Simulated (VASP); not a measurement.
A run of VASP 6.6.1 is set up as follows.

Contents of INCAR:

```
PREC = Accurate
ENCUT = 500
EDIFF = 1E-6
ISMEAR = 0
SIGMA = 0.1
LREAL = F
LASPH = T
NELM = 200
ALGO = Normal
ISIF = 2
LWAVE = F
LCHARG = F
GGA = PE
NBANDS = 36
GGA_COMPAT = F
LMAXMIX = 6
```

The input KPOINTS:

```
Automatic mesh
0
Gamma
  6 6 6
```

POSCAR

```
Sr4TmSi
1.0
    2.7956430587      1.6140652725      8.4438001041
   -2.7956430587      1.6140652725      8.4438001041
    0.0000000000     -3.2281305449      8.4438001041
Sr Tm Si
4 1 1
Direct
    0.7055028533      0.7055028533      0.7055028533
    0.2944971467      0.2944971467      0.2944971467
    0.8812437908      0.8812437908      0.8812437908
    0.1187562092      0.1187562092      0.1187562092
    0.5000000000      0.5000000000      0.5000000000
    0.0000000000      0.0000000000      0.0000000000
```

Potentials or basis: VASP PAW PBE potentials, release 64 (Sr_sv, Tm_3, Si), 4f in core.

The run is started by

```sh
$ cat potpaw_PBE.64/Sr_sv/POTCAR potpaw_PBE.64/Tm_3/POTCAR potpaw_PBE.64/Si/POTCAR > POTCAR
$ mpirun -np 1 vasp_std > vasp.out
```

(1) Predict the largest force.

(2) What does it give for the band gap on the k mesh?

## Answers

(1) 0.005 eV/Å.

(2) zero (an odd number of electrons rules out a gap without spin polarisation).

Caveat: spin-orbit coupling is left out, which moves the levels of the heavy elements; the 4f electrons are frozen in the core, so they carry no moment and show no levels.

Timing: the PBE single point behind this (6 atoms in its input) took 10 min of wall time on one MPI rank of AMD EPYC 9R45 (Zen 5). The host was shared with other jobs.
